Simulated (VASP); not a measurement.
Input of a VASP 6.6.1 run:

INCAR

```
SYSTEM = LiF
ALGO     = Normal         ! electronic algorithm
EDIFF    = 1E-8           ! SCF threshold, eV
ENCUT    = 600            ! plane-wave cutoff, eV
GGA      = PS             ! functional
IBRION   = 6              ! ionic algorithm
ISIF     = 3              ! what is computed and relaxed
ISMEAR   = 0              ! smearing method
LASPH    = .TRUE.         ! aspherical terms in the spheres
LCHARG   = .FALSE.        ! write CHGCAR
LREAL    = .FALSE.        ! projectors in reciprocal space
LWAVE    = .FALSE.        ! write WAVECAR
NBANDS   = 12             ! bands
NELM     = 100            ! most SCF steps
NFREE    = 2            
NSW      = 1              ! ionic steps
POTIM    = 0.015          ! step
PREC     = Accurate       ! precision mode
SIGMA    = 0.01           ! smearing width, eV
```

File KPOINTS:

```
k-points
0
G
  10 10 10
  0 0 0
```

The input POSCAR:

```
LiF
1.0
    0.0000000000      1.9053142250      1.9053142250
    1.9053142250      0.0000000000      1.9053142250
    1.9053142250      1.9053142250      0.0000000000
Li F
1 1
Direct
    0.0000000000      0.0000000000      0.0000000000
    0.5000000000      0.5000000000      0.5000000000
```

Potentials or basis: VASP PAW PBE potentials, release 64 (Li_sv, F).

Command:

```bash
$ cat potpaw_PBE.64/Li_sv/POTCAR potpaw_PBE.64/F/POTCAR > POTCAR
$ mpirun -np 1 vasp_std > vasp.out
```

(1) Predict the elastic constants C11, C12, C44.

(2) Predict the Voigt bulk modulus.

(3) What does it give for the highest phonon frequency at Γ, LO-TO splitting left out?

Results:

(1) 256, 68, 74 GPa.

(2) 131 GPa.

(3) 442 cm⁻¹.

Pressure term: the cell is under a pressure of 14.8 GPa, the mean of the first three numbers on OUTCAR's first "in kB" line. VASP's IBRION = 6 tables leave the pressure out of the nine constants of the upper-left block (C11, C12, …, C33). This is a convention, and it matters only for a stressed cell: the moduli and the test of stability need the slopes of stress against strain, which include it. So 14.8 GPa was added to those nine, and the others, such as C44, are unchanged. That makes C11 256 GPa in place of 241, and the Voigt bulk modulus 131 GPa in place of 116.

Caveat: the cell is under stress, which shifts elastic constants; the cutoff is under 1.25 times the usual one of these potentials, so pressure, stress and relaxed cells hold a basis-set (Pulay) error; the PAW data sets were made with another functional, which shifts forces and pressure a little.

Cost: the PBEsol elastic-constant run behind this (2 atoms in its input) took 3.6 min (wall time) on one MPI rank of Intel Xeon Platinum 8488C (Sapphire Rapids). The host was shared with other jobs, which can slow a run.
